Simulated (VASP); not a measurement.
Input of a VASP 6.6.1 run:

The input POSCAR:

```
CrAuS2
1.0
    1.7411499400      1.0052533900      7.1543300000
   -1.7411499400      1.0052533900      7.1543300000
    0.0000000000     -2.0105067800      7.1543300000
Au Cr S
1 1 2
Direct
    0.8327000000      0.8327000000      0.8327000000
    0.3332666700      0.3332666700      0.3332666700
    0.9403000000      0.9403000000      0.9403000000
    0.7253000000      0.7253000000      0.7253000000
```

File INCAR.step1:

```
SYSTEM = CrAuS2
ALGO = Normal
EDIFF = 1E-4
ENCUT = 520
GGA = PE
ISMEAR = 0
ISPIN = 2
LASPH = .True.
LCHARG = .False.
LMAXMIX = 4
LREAL = .False.
LWAVE = .True.
MAGMOM = 0 3 0 0
NBANDS = 30
NELM = 150
PREC = Accurate
SIGMA = 0.1
```

The input INCAR.step2:

```
SYSTEM = CrAuS2
ALGO = Normal
EDIFF = 1E-6
ENCUT = 520
ISIF = 2
ISMEAR = 0
ISPIN = 2
ISTART = 1
LASPH = .True.
LCHARG = .False.
LMAXMIX = 4
LMIXTAU = .True.
LORBIT = 11
LREAL = .False.
LWAVE = .False.
MAGMOM = 0 3 0 0
METAGGA = R2SCAN
NBANDS = 30
NELM = 150
PREC = Accurate
SIGMA = 0.1
```

KPOINTS

```
k-points
0
Gamma
  7 7 7
  0 0 0
```

Potentials or basis: VASP PAW PBE potentials, release 64 (Au, Cr_pv, S).

Run with:

```sh
$ cat potpaw_PBE.64/Au/POTCAR potpaw_PBE.64/Cr_pv/POTCAR potpaw_PBE.64/S/POTCAR > POTCAR
$ cp INCAR.step1 INCAR
$ mpirun -np 1 vasp_std > vasp.out
$ cp INCAR.step2 INCAR
$ mpirun -np 1 vasp_std > vasp.out
```

Problem. Estimate the largest force.

Solution. 0.249 eV/Å.

Problem. What does it give for the pressure?

Solution. 1.5 GPa.

Stress tensor (GPa, compression positive):
```
 2.39  0.00  0.00
 0.00  2.39  0.00
 0.00  0.00 -0.31
```

Caveat: the PAW data sets were made with another functional, which shifts forces and pressure a little; a cell with one magnetic atom can't hold antiferromagnetic order, which such compounds often take.

Run time: the r2SCAN single point behind this (4 atoms in its input) took 30 min of wall time on one MPI rank of Intel Xeon Platinum 8559C (Emerald Rapids). The host was shared, so the time is rough.
